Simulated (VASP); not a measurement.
# C in VASP: further runs

C is run at these levels: PBE+D3(BJ); tasks: single point.

All numbers are computed with VASP 6.6.1; they aren't measurements. Logs are shortened: lines on timing, memory, paths and dates and some standing lists are left out, and cuts for length are marked.

### Step 1. The cell of the first run

The cell holds a slab with vacuum, 4 atoms: a = 2.466 Å, b = 2.466 Å, c = 17.500 Å, α = 90.00°, β = 90.00°, γ = 120.00°.

### Step 2. Single point, PBE+D3(BJ) (layers slid over each other)

Input file INCAR:

```
SYSTEM = C
ALGO = Normal
DIPOL = 0.5 0.5 0.335
EDIFF = 1E-6
ENCUT = 520
GGA = PE
GGA_COMPAT = .False.
IDIPOL = 3
ISIF = 2
ISMEAR = 0
IVDW = 12
LASPH = .True.
LCHARG = .False.
LDIPOL = .True.
LREAL = .False.
LWAVE = .False.
NBANDS = 16
NELM = 120
NELMDL = -8
PREC = Accurate
SIGMA = 0.1
```

Input file KPOINTS:

```
k-points
0
Gamma
  15 15 1
  0 0 0
```

Input file POSCAR:

```
C
1.0
    2.4657005876      0.0000000000      0.0000000000
   -1.2328502938      2.1353593470      0.0000000000
    0.0000000000      0.0000000000     17.5000000000
C
4
Direct
    0.3333333333      0.6666666667      0.2571428571
    0.6666666667      0.3333333333      0.2571428571
    1.0000000000      0.0000000000      0.4120000000
    0.6666666667      0.3333333333      0.4120000000
```

Potentials or basis: VASP PAW PBE potentials, release 64 (C).

Launch:

```
$ cat potpaw_PBE.64/C/POTCAR > POTCAR
$ mpirun -np 1 vasp_std > vasp.out
```

OUTCAR:

```text
SYSTEM = C
   EDIFF = 1E-6
   ENCUT = 520
   GGA = PE
   ISIF = 2
   ISMEAR = 0
   IVDW = 12
   LASPH = .True.
   LREAL = .False.
   NELM = 120
   NELMDL = -8
   PREC = Accurate
 IVDW          = 12

 ion  position               nearest neighbor table
   1  0.333  0.667  0.257-   2 1.42   2 1.42   2 1.42
   2  0.667  0.333  0.257-   1 1.42   1 1.42   1 1.42
   3  0.000  0.000  0.412-   4 1.42   4 1.42   4 1.42
   4  0.667  0.333  0.412-   3 1.42   3 1.42   3 1.42

  LATTYP: Found a hexagonal cell.
 ALAT       =     2.4657005876
 C/A-ratio  =     7.0973743073

  Lattice vectors:

 A1 = (   2.4657005876,   0.0000000000,   0.0000000000)
 A2 = (  -1.2328502938,   2.1353593470,   0.0000000000)
 A3 = (   0.0000000000,   0.0000000000,  17.5000000000)

Analysis of symmetry for initial positions (statically):
=====================================================================
 Subroutine PRICEL returns:
 Original cell was already a primitive cell.

 Routine SETGRP: Setting up the symmetry group for a
 hexagonal supercell.

 Subroutine GETGRP returns: Found 12 space group operations
 (whereof  6 operations were pure point group operations)
 out of a pool of 24 trial point group operations.

The static configuration has the point symmetry C_3v.
 The point group associated with its full space group is D_3d.

Analysis of symmetry for dynamics (positions and initial velocities):
=====================================================================
 Subroutine PRICEL returns:
 Original cell was already a primitive cell.

 Routine SETGRP: Setting up the symmetry group for a
 hexagonal supercell.

 Subroutine GETGRP returns: Found 12 space group operations
 (whereof  6 operations were pure point group operations)
 out of a pool of 24 trial point group operations.

The dynamic configuration has the point symmetry C_3v.
 The point group associated with its full space group is D_3d.

 Subroutine INISYM returns: Found 12 space group operations
 (whereof  6 operations are pure point group operations),
 and found     1 'primitive' translations

----------------------------------------------------------------------------------------

                                     Primitive cell

  volume of cell :      92.1402

  direct lattice vectors                    reciprocal lattice vectors
     2.465700588  0.000000000  0.000000000     0.405564246  0.234152627  0.000000000
    -1.232850294  2.135359347  0.000000000     0.000000000  0.468305253  0.000000000
     0.000000000  0.000000000 17.500000000     0.000000000  0.000000000  0.057142857

  length of vectors
     2.465700588  2.465700588 17.500000000     0.468305253  0.468305253  0.057142857

  position of ions in fractional coordinates (direct lattice)
     0.333333333  0.666666667  0.257142857
     0.666666667  0.333333333  0.257142857
     0.000000000  0.000000000  0.412000000
     0.666666667  0.333333333  0.412000000

  ion indices of the primitive-cell ions
   primitive index   ion index
                 1           1
                 2           2
                 3           3
                 4           4

----------------------------------------------------------------------------------------

 KPOINTS: k-points

Automatic generation of k-mesh.
 Grid dimensions read from file:
 generate k-points for:   15   15    1

 Generating k-lattice:

  Cartesian coordinates                     Fractional coordinates (reciprocal lattice)
     0.027037616  0.015610175  0.000000000     0.066666667  0.000000000  0.000000000
     0.000000000  0.031220350  0.000000000     0.000000000  0.066666667  0.000000000
     0.000000000  0.000000000  0.057142857     0.000000000  0.000000000  1.000000000

  Length of vectors
     0.031220350  0.031220350  0.057142857

  Shift w.r.t. Gamma in fractional coordinates (k-lattice)
     0.000000000  0.000000000  0.000000000

 Subroutine IBZKPT returns following result:
 ===========================================

 Found     27 irreducible k-points:

 Following reciprocal coordinates:
            Coordinates               Weight
  0.000000  0.000000  0.000000      1.000000
  0.066667  0.000000  0.000000      6.000000
  0.133333  0.000000  0.000000      6.000000
  0.200000  0.000000  0.000000      6.000000
  0.266667  0.000000  0.000000      6.000000
  0.333333  0.000000  0.000000      6.000000
[... 16 lines left out ...]
  0.333333  0.200000  0.000000     12.000000
  0.400000  0.200000  0.000000      6.000000
 [... further k-points ...]
   k-points           NKPTS =     27   k-points in BZ     NKDIM =     27   number of bands    NBANDS=     16
   number of dos      NEDOS =    301   number of ions     NIONS =      4
   total plane-waves  NPLWV =  45360
   dimension x,y,z NGX =    18 NGY =   18 NGZ =  140
   dimension x,y,z NGXF=    36 NGYF=   36 NGZF=  280
   ions per type =               4
   NGX,Y,Z   is equivalent  to a cutoff of  12.14, 12.14, 13.30 a.u.
   NGXF,Y,Z  is equivalent  to a cutoff of  24.27, 24.27, 26.60 a.u.
 SYSTEM =  C
   PREC   = accura    normal or accurate (medium, high low for compatibility)
   ISTART =      0    job   : 0-new  1-cont  2-samecut
   ICHARG =      2    charge: 1-file 2-atom 10-const
   ISPIN  =      1    spin polarized calculation?
   LNONCOLLINEAR =      F non collinear calculations
   LSORBIT =      F    spin-orbit coupling
   LASPH  =      T    aspherical Exc in radial PAW
   ENCUT  =  520.0 eV  38.22 Ry    6.18 a.u.   4.58  4.58 32.54*2*pi/ulx,y,z
   NELM   =    120;   NELMIN=  2; NELMDL= -8     # of ELM steps
   EDIFF  = 0.1E-05   stopping-criterion for ELM
   LREAL  =      F    real-space projection
   EDIFFG = 0.1E-04   stopping-criterion for IOM
   NSW    =      0    number of steps for IOM
   IBRION =     -1    ionic relax: 0-MD 1-quasi-New 2-CG
   NFREE  =      0    steps in history (QN), initial steepest desc. (CG)
   ISIF   =      2    stress and relaxation
   ISYM   =      2    0-nonsym 1-usesym 2-fastsym
   POTIM  = 0.5000    time-step for ionic-motion
   TEBEG  =    0.0;   TEEND  =   0.0 temperature during run
   PSTRESS=    0.0 pullay stress
   NELECT =      16.0000    total number of electrons
   NUPDOWN=      -1.0000    fix difference up-down
   EMIN   =  10.00;   EMAX   =-10.00  energy-range for DOS
   EFERMI =   0.00;   METHOD = LEGACY
   ISMEAR =     0;   SIGMA  =   0.10  broadening in eV -4-tet -1-fermi 0-gaus
   EFERMI_NEDOS =   21; number of points for ismear=-14 and -15
   IALGO  =     38    algorithm
   IMIX   =      4    mixing-type and parameters
     AMIX     =   0.40;   BMIX     =  1.00
     AMIX_MAG =   1.60;   BMIX_MAG =  1.00
  volume/ion in A,a.u.               =      23.04       155.45
  Fermi-wavevector in a.u.,A,eV,Ry     =   0.913338  1.725959 11.349803  0.834187
  Thomas-Fermi vector in A             =   2.037838
   LORBIT       =      0    0 simple, 1 ext, 2 COOP (PROOUT), +10 PAW based schemes
   GGA     = PE    functional components
   LHFCALC =     F    Hartree Fock is set to
   AEXX    =    0.0000 exact exchange contribution
   IVDW    =    12    specifies the selected vdW correction
   LEPSILON=     F    determine dielectric tensor
   LRPA    =     F    only Hartree local field effects (RPA)
 non-spin polarized calculation
 Gauss-broadening in eV      SIGMA  =   0.10
  energy-cutoff  :      520.00
  volume of cell :       92.14
 maximum number of plane-waves:      2521
   NGX =  9   NGY =  9   NGZ = 65

 dipolmoment           0.000000      0.000000      0.000188 electrons x Angstroem

 number of electron      15.9999996 magnetization

 dipolmoment           0.000000      0.000000     -0.000001 electrons x Angstroem

 Free energy of the ion-electron system (eV)
  ---------------------------------------------------
  ext. energy  EPLUGINS =         0.00000000
  ---------------------------------------------------
  free energy    TOTEN  =       -36.61620271 eV

  energy without entropy =      -36.61519970  energy(sigma->0) =      -36.61570120

 E-fermi :  -0.9797     XC(G=0):  -4.2866

 val. band max:       -0.9797163424   @ k =   0.3333   0.3333   0.0000
 cond. band min:      -0.9797090924   @ k =   0.3333   0.3333   0.0000
 fundamental gap:      0.0000072500
 Fermi energy:        -0.9797127175

 k-point     1 :       0.0000    0.0000    0.0000
  band No.  band energies     occupation
      1     -20.7858      2.00000
      2     -20.1285      2.00000
      3      -9.6417      2.00000
      4      -7.1982      2.00000
      5      -3.9733      2.00000
      6      -3.9733      2.00000
[... 8 lines left out ...]
     15       7.3322      0.00000
     16       7.4687      0.00000

 k-point     2 :       0.0667    0.0000    0.0000
  band No.  band energies     occupation
      1     -20.6789      2.00000
      2     -20.0248      2.00000
      3      -9.5139      2.00000
      4      -7.0782      2.00000
      5      -4.4135      2.00000
      6      -4.3169      2.00000
[... 8 lines left out ...]
     15       7.5310      0.00000
     16       7.7819      0.00000

 k-point     3 :       0.1333    0.0000    0.0000
  band No.  band energies     occupation
      1     -20.3588      2.00000
      2     -19.7146      2.00000
      3      -9.1320      2.00000
      4      -6.7213      2.00000
      5      -5.5736      2.00000
      6      -5.4175      2.00000
[... 8 lines left out ...]
     15       7.6050      0.00000
     16       8.8067      0.00000
[... 362 lines left out ...]
 k-point    23 :       0.3333    0.2000    0.0000
  band No.  band energies     occupation
      1     -15.7663      2.00000
      2     -15.2815      2.00000
      3     -12.7425      2.00000
      4     -12.3889      2.00000
      5      -9.7513      2.00000
      6      -9.4905      2.00000
[... 8 lines left out ...]
     15      11.0631      0.00000
     16      11.4351      0.00000

 k-point    24 :       0.4000    0.2000    0.0000
  band No.  band energies     occupation
      1     -14.7581      2.00000
      2     -14.5046      2.00000
      3     -13.6405      2.00000
      4     -13.4932      2.00000
      5      -9.8918      2.00000
      6      -9.6173      2.00000
[... 8 lines left out ...]
     15      11.3127      0.00000
     16      11.4798      0.00000

 [... further k-points ...]

------------------------ aborting loop because EDIFF is reached ----------------------------------------

 vacuum level on the upper side and lower side of the slab       (xc-potential included)        -0.143        -0.146

 Edisp (eV)   -0.54544

 E8    (eV) :    -0.1667

  FORCE on cell =-STRESS in cart. coord.  units (eV):
  Direction    XX          YY          ZZ          XY          YZ          ZX
  --------------------------------------------------------------------------------------
  -------------------------------------------------------------------------------------
  Total       0.02654     0.02654     2.24808     0.00000     0.00000     0.00000
  in kB       0.46156     0.46156    39.09066     0.00000     0.00000     0.00000
  external pressure =       13.34 kB  Pullay stress =        0.00 kB

 VOLUME and BASIS-vectors are now :
 -----------------------------------------------------------------------------
  energy-cutoff  :      520.00
  volume of cell :       92.14
      direct lattice vectors                 reciprocal lattice vectors
     2.465700588  0.000000000  0.000000000     0.405564246  0.234152627  0.000000000
    -1.232850294  2.135359347  0.000000000     0.000000000  0.468305253  0.000000000
     0.000000000  0.000000000 17.500000000     0.000000000  0.000000000  0.057142857

 POSITION                                       TOTAL-FORCE (eV/Angst)
 -----------------------------------------------------------------------------------
     -0.00000      1.42357      4.50000        -0.000000     -0.000000     -0.489693
      1.23285      0.71179      4.50000        -0.000000     -0.000000     -0.349018
      0.00000      0.00000      7.21000         0.000000      0.000000      0.489693
      1.23285      0.71179      7.21000         0.000000      0.000000      0.349018
 -----------------------------------------------------------------------------------
    total drift:                               -0.000000      0.000000     -0.000058

  FREE ENERGIE OF THE ION-ELECTRON SYSTEM (eV)
  ---------------------------------------------------
  free  energy   TOTEN  =       -37.1616389258 eV

  energy  without entropy=      -37.1606359221  energy(sigma->0) =      -37.16113742

 vacuum level on the upper side and lower side of the slab         3.370         3.368
```

It took 96 s on 1 thread of Intel Xeon 8481C, shared host; peak memory 0.21 GiB.

Results:

```yaml
Free_energy: -37.1616 eV
Largest_force: 0.490 eV/Å
Band_gap_on_the_k_mesh: zero (filled and empty bands touch)
Dispersion_energy_per_atom: -0.136 eV
```

Forces on the atoms (eV/Å):
```
C    0.000  0.000 -0.490
C    0.000  0.000 -0.349
C    0.000  0.000  0.490
C    0.000  0.000  0.349
```

Caveat: the cell differs from its parent crystal (layers slid over each other).

### Step 3. Single point, PBE+D3(BJ)

Input file INCAR:

```
PREC     = Accurate       # precision mode
ENCUT    = 520            # plane-wave cutoff, eV
EDIFF    = 1E-6           # SCF threshold, eV
ISMEAR   = 0              # smearing method
SIGMA    = 0.1            # smearing width, eV
LREAL    = False          # projectors in reciprocal space
LASPH    = True           # aspherical terms in the spheres
NELM     = 120            # most SCF steps
ALGO     = Normal         # electronic algorithm
ISIF     = 2              # what is computed and relaxed
LWAVE    = False          # write WAVECAR
LCHARG   = True           # write CHGCAR
LDIPOL   = True         
IDIPOL   = 3            
DIPOL    = 0.5 0.5 0.386
GGA      = PE             # functional
IVDW     = 12             # dispersion correction
LELF     = True           # ELF
LVHAR    = True         
LVACPOTAV= True         
NBANDS   = 16             # bands
GGA_COMPAT= False        
NELMDL   = -8
```

Input file KPOINTS:

```
regular mesh
0
Gamma
  15 15 1
```

Changes to POSCAR since step 2:

```diff
@@ -10,3 +10,3 @@
     0.6666666667      0.3333333333      0.2571428571
-    1.0000000000      0.0000000000      0.4120000000
-    0.6666666667      0.3333333333      0.4120000000
+    0.3333333333      0.6666666667      0.5148571429
+    0.0000000000      1.0000000000      0.5148571429
```

Potentials or basis: VASP PAW PBE potentials, release 64 (C).

Launch:

```
$ cat potpaw_PBE.64/C/POTCAR > POTCAR
$ mpirun -np 1 vasp_std > vasp.out
```

Wall time 72 s (1 thread of AMD EPYC (Zen 3), shared host); peak memory 0.18 GiB.

Results (log left out):

```yaml
Free_energy: -37.3015 eV
Largest_force: 0.021 eV/Å
Band_gap_on_the_k_mesh: zero (filled and empty bands touch)
Dispersion_energy_per_atom: -0.100 eV
```

Forces on the atoms (eV/Å):
```
C    0.000  0.000  0.021
C    0.000  0.000  0.020
C    0.000  0.000 -0.021
C    0.000  0.000 -0.020
```

Levels at points of the mesh, in eV from the Fermi level:
```
           k point  band 5  band 6  band 7  band 8  band 9  band 10  band 11  band 12
(0.00, 0.00, 0.00)   -3.05   -3.05   -3.05   -3.05    3.13     3.77     4.35     5.69
```

### Step 4. Single point, PBE+D3(BJ) (layers slid over each other)

Input file INCAR:

```
SYSTEM = C
PREC = Accurate
ENCUT = 520
EDIFF = 1E-6
ISMEAR = 0
SIGMA = 0.1
LREAL = .FALSE.
LASPH = .TRUE.
NELM = 120
ALGO = Normal
ISIF = 2
LWAVE = .FALSE.
LCHARG = .FALSE.
LDIPOL = .TRUE.
IDIPOL = 3
DIPOL = 0.5 0.5 0.386
GGA = PE
IVDW = 12
NBANDS = 16
GGA_COMPAT = .FALSE.
NELMDL = -8
```

Input file KPOINTS:

```
Automatic mesh
0
G
  15 15 1
  0 0 0
```

Changes to POSCAR since step 3:

```diff
@@ -10,3 +10,3 @@
     0.6666666667      0.3333333333      0.2571428571
-    0.3333333333      0.6666666667      0.5148571429
-    0.0000000000      1.0000000000      0.5148571429
+    1.0000000000      0.0000000000      0.5148571429
+    0.6666666667      0.3333333333      0.5148571429
```

Launch:

```
$ cat potpaw_PBE.64/C/POTCAR > POTCAR
$ mpirun -np 1 vasp_std > vasp.out
```

Run time: 75 s. Hardware: 1 thread of Intel Xeon 8481C, shared host; peak memory 0.21 GiB.

Results (log left out):

- Free energy: -37.3015 eV
- Largest force: 0.021 eV/Å
- Band gap on the k mesh: zero (filled and empty bands touch)
- Dispersion energy per atom: -0.100 eV

Forces on the atoms (eV/Å):
```
C    0.000  0.000  0.020
C    0.000  0.000  0.021
C    0.000  0.000 -0.020
C    0.000  0.000 -0.021
```

Levels at points of the mesh, in eV from the Fermi level:
| k point | band 6 | band 7 | band 8 | band 9 | band 10 | band 11 |
| --- | --- | --- | --- | --- | --- | --- |
| (0.00, 0.00, 0.00) | -3.05 | -3.05 | -3.05 | 3.13 | 3.77 | 4.35 |

Caveat: the cell differs from its parent crystal (layers slid over each other).

### Step 5. Single point, PBE+D3(BJ)

Input file INCAR:

```
ALGO = Normal ; DIPOL = 0.5 0.5 0.349
EDIFF = 1E-6 ; ENCUT = 520
GGA = PE ; GGA_COMPAT = F
IDIPOL = 3 ; ISIF = 2
ISMEAR = 0 ; IVDW = 12
LASPH = T ; LCHARG = F
LDIPOL = T ; LREAL = F
LWAVE = F ; NBANDS = 16
NELM = 120 ; NELMDL = -8
PREC = Accurate ; SIGMA = 0.1
```

Input file KPOINTS:

```
k-points
0
Gamma
  15 15 1
```

Changes to POSCAR since step 4:

```diff
@@ -10,3 +10,3 @@
     0.6666666667      0.3333333333      0.2571428571
-    1.0000000000      0.0000000000      0.5148571429
-    0.6666666667      0.3333333333      0.5148571429
+    0.3333333333      0.6666666667      0.4417142857
+    0.0000000000      1.0000000000      0.4417142857
```

Launch:

```
$ cat potpaw_PBE.64/C/POTCAR > POTCAR
$ mpirun -np 1 vasp_std > vasp.out
```

Wall time 91 s (1 thread of Intel Xeon 8481C, shared host); peak memory 0.21 GiB.

Results (log left out):

* Free energy: -37.3472 eV
* Largest force: 0.050 eV/Å
* Band gap on the k mesh: zero (filled and empty bands touch)
* Dispersion energy per atom: -0.123 eV

Forces in eV/Å, atoms in the order of the input:
```
C    0.000  0.000 -0.021
C    0.000  0.000 -0.050
C    0.000  0.000  0.021
C    0.000  0.000  0.050
```

Levels at points of the mesh, in eV from the Fermi level:
| k point | band 5 | band 6 | band 7 | band 8 | band 9 | band 10 | band 11 | band 12 |
| --- | --- | --- | --- | --- | --- | --- | --- | --- |
| (0.00, 0.00, 0.00) | -3.02 | -3.02 | -3.01 | -3.01 | 3.46 | 3.90 | 4.82 | 6.53 |

### Step 6. Single point, PBE+D3(BJ)

Input file INCAR:

```
SYSTEM = C
  ALGO = Normal
  DIPOL = 0.5 0.5 0.335
  EDIFF = 1E-6
  ENCUT = 520
  GGA = PE
  GGA_COMPAT = .FALSE.
  IDIPOL = 3
  ISIF = 2
  ISMEAR = 0
  IVDW = 12
  LASPH = .TRUE.
  LCHARG = .TRUE.
  LDIPOL = .TRUE.
  LELF = .TRUE.
  LREAL = .FALSE.
  LVACPOTAV = .TRUE.
  LVHAR = .TRUE.
  LWAVE = .FALSE.
  NBANDS = 16
  NELM = 120
  NELMDL = -8
  PREC = Accurate
  SIGMA = 0.1
```

Input file KPOINTS:

```
k-points
0
G
  15 15 1
  0 0 0
```

Changes to POSCAR since step 5:

```diff
@@ -10,3 +10,3 @@
     0.6666666667      0.3333333333      0.2571428571
-    0.3333333333      0.6666666667      0.4417142857
-    0.0000000000      1.0000000000      0.4417142857
+    0.3333333333      0.6666666667      0.4120000000
+    0.0000000000      1.0000000000      0.4120000000
```

Potentials or basis: VASP PAW PBE potentials, release 64 (C).

Launch:

```
$ cat potpaw_PBE.64/C/POTCAR > POTCAR
$ mpirun -np 1 vasp_std > vasp.out
```

Run time: 63 s. Hardware: 1 thread of Intel Xeon (Emerald Rapids), shared host; peak memory 0.21 GiB.

It converged, with:

```
Free energy                : -37.1616 eV
Largest force              : 0.490 eV/Å
Band gap on the k mesh     : zero (filled and empty bands touch)
Dispersion energy per atom : -0.136 eV
```

Forces in eV/Å, atoms in the order of the input:
```
C    0.000  0.000 -0.349
C    0.000  0.000 -0.490
C    0.000  0.000  0.349
C    0.000  0.000  0.490
```

Levels at points of the mesh, in eV from the Fermi level:
```csv
k point,band 5,band 6,band 7,band 8,band 9,band 10,band 11,band 12
"(0.00, 0.00, 0.00)",-2.99,-2.99,-2.93,-2.93,3.70,4.08,5.00,6.55
```

### Step 7. The runs side by side

```csv
cell,gap on the mesh (eV),largest force (eV/Å)
"as given, atomic positions A",none,0.49
"as given, atomic positions B",none,0.02
"as given, atomic positions C",none,0.02
"as given, atomic positions D",none,0.05
"as given, atomic positions E",none,0.49
```

Alike in all rows: task single point; level PBE+D3(BJ); potentials or basis VASP PAW PBE potentials, release 64 (C); no spin polarisation; k mesh 15 × 15 × 1; cutoff (eV) 520; smearing gaussian 0.1 eV.

Absolute energies hang on the potentials; compare differences alone.

The gap in the log of VASP goes by the Fermi energy; the results here count the filled bands.